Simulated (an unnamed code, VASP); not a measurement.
# CdTe4 in VASP and in the unnamed code

File INCAR:

```
  ALGO = Normal
  EDIFF = 1E-7
  ENCUT = 520
  GGA = PE
  ISIF = 2
  ISMEAR = 0
  LASPH = T
  LCHARG = T
  LELF = T
  LREAL = F
  LVHAR = T
  LWAVE = F
  NBANDS = 26
  NELM = 60
  PREC = Accurate
  SIGMA = 0.1
```

File KPOINTS:

```
k-points
0
Gamma
  4 4 4
```

POSCAR

```
CdTe4
1.0
   -2.7187006400      2.7187006400      5.1403730500
    2.7187006400     -2.7187006400      5.1403730500
    2.7187006400      2.7187006400     -5.1403730500
Cd Te
1 4
Direct
    0.0000000000      0.0000000000      0.0000000000
    0.2450000000      0.2450000000      0.0000000000
    0.7550000000      0.7550000000      0.0000000000
    0.5000000000      0.0000000000      0.5000000000
    0.0000000000      0.5000000000      0.5000000000
```

Input for the unnamed code:

```yaml
crystal:
  lattice:
    - [-2.71870064, 2.71870064, 5.14037305]
    - [2.71870064, -2.71870064, 5.14037305]
    - [2.71870064, 2.71870064, -5.14037305]
  atoms:
    - { symbol: Cd, position: [0.0, 0.0, 0.0] }
    - { symbol: Te, position: [0.245, 0.245, 0.0] }
    - { symbol: Te, position: [0.755, 0.755, 0.0] }
    - { symbol: Te, position: [0.5, 0.0, 0.5] }
    - { symbol: Te, position: [0.0, 0.5, 0.5] }
basis:
  ecutwfc: 420
kpoints:
  mp_grid: { grid: [4, 4, 4] }
hamiltonian:
  xc: pbe
scf:
  occupations: { method: gaussian, width: 0.1 }
  lower_state_search: "off"
output:
  forces: true
  stress: true
  eigenvalues: true
```

Alike in both runs: task single point; functional PBE; k mesh 4 × 4 × 4; occupations gaussian, width 0.1 eV; no spin polarisation.

|  | VASP | unnamed code |
| --- | --- | --- |
| version | VASP 6.6.1 | unnamed code |
| potentials or method | VASP PAW PBE potentials, release 64 (Cd, Te) | scalar-relativistic, plane waves, PAW |
| plane-wave cutoff (eV) | 520 | 420 |
| valence electrons in the cell | 36 | 84 |

|  | VASP | unnamed code | unnamed code less VASP |
| --- | --- | --- | --- |
| gap on the k mesh at the Fermi level (eV) | none | none | - |
| pressure (GPa) | 7.7 | 7.5 | -0.18 |
| traceless stress, the component that is largest in VASP (GPa) | 4.70 | 4.58 | -0.118 |
| rms of the force components (eV/Å) | 1.100 | 1.078 | -0.0218 |

Atom by atom the forces differ by 0.022 eV/Å (rms over components). A gap of «none» marks a metal or a gap that the smearing closes. VASP's potentials hold 36 valence electrons a cell and the unnamed code's 84, so a difference there can come from the potentials and not from the codes.

Neither program's run includes spin-orbit coupling.

Cost of the runs:

- unnamed code: 5.8 s of wall time on 1 thread of an Arm Neoverse V1, started by `dft run input.yaml --threads 1 --pin off --max-ram 2560MiB --backend cpu --events-out ev --progress --plain --runs-dir out`.

Each time is that of a single run on a host shared with other jobs, which can slow it. A time includes anything else that the run computed. The unnamed code was a development build.
